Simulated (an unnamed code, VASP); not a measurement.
HfSi2N2 in VASP and in the unnamed code

```
Hf Si N
1.0
     2.90351    0.00000    0.00000
    -1.45175    2.51451    0.00000
     0.00000    0.00000    9.90958
Hf Si N
1 2 2
Cartesian
  0.0000 0.0000 0.0000
  1.4518 0.8382 7.3107
  0.0000 1.6763 2.5988
  1.4518 0.8382 3.1980
  0.0000 1.6763 6.7116
```

Change from the starting cell: species swapped into the BaCd2P2 type (P-3m1, No. 164).

Alike in both runs: functional PBE; k mesh 6 × 6 × 4; occupations gaussian, width 0.1 eV; no spin polarisation.

The unnamed code relaxed the structure, and its values are those at the end. VASP's run is a single point on that final structure, the one shown.

|  | VASP | unnamed code |
| --- | --- | --- |
| version | VASP 6.6.1 | unnamed code |
| potentials or method | VASP PAW PBE potentials, release 64 (Hf_pv, Si, N) | scalar-relativistic, plane waves, PAW |
| plane-wave cutoff (eV) | 520 | 420 |
| valence electrons in the cell | 28 | 44 |

```csv
,VASP,unnamed code,unnamed code less VASP
gap on the k mesh at the Fermi level (eV),none,none,-
pressure (GPa),0.1,0.3,+0.24
rms of the force components (eV/Å),0.004,0.007,+0.0037
```

A gap of «none» marks a metal or a gap that the smearing closes. VASP's potentials hold 28 valence electrons a cell and the unnamed code's 44, so a difference there can come from the potentials and not from the codes.

The k mesh is coarse, so the values compare programs but aren't converged. Spin-orbit coupling is off throughout.

Run times:

|  | VASP | unnamed code |
| --- | --- | --- |
| wall time | not given | 233 s |
| run on | 1 core | 1 thread |
| processor | Intel Xeon Platinum 8559C (Emerald Rapids) | Intel Xeon at 2.5 GHz (Skylake/Cascade Lake) |
| launch command | `mpirun -np 1 vasp_std > vasp.out` | `dft run input.yaml --threads 1 --pin off --max-ram 2560MiB --backend cpu --events-out ev --progress --plain --runs-dir out` |

Each time is that of a single run on a host shared with other jobs, which can slow it. The unnamed code's time covers its whole relaxation, of 27 steps. The unnamed code was a development build.
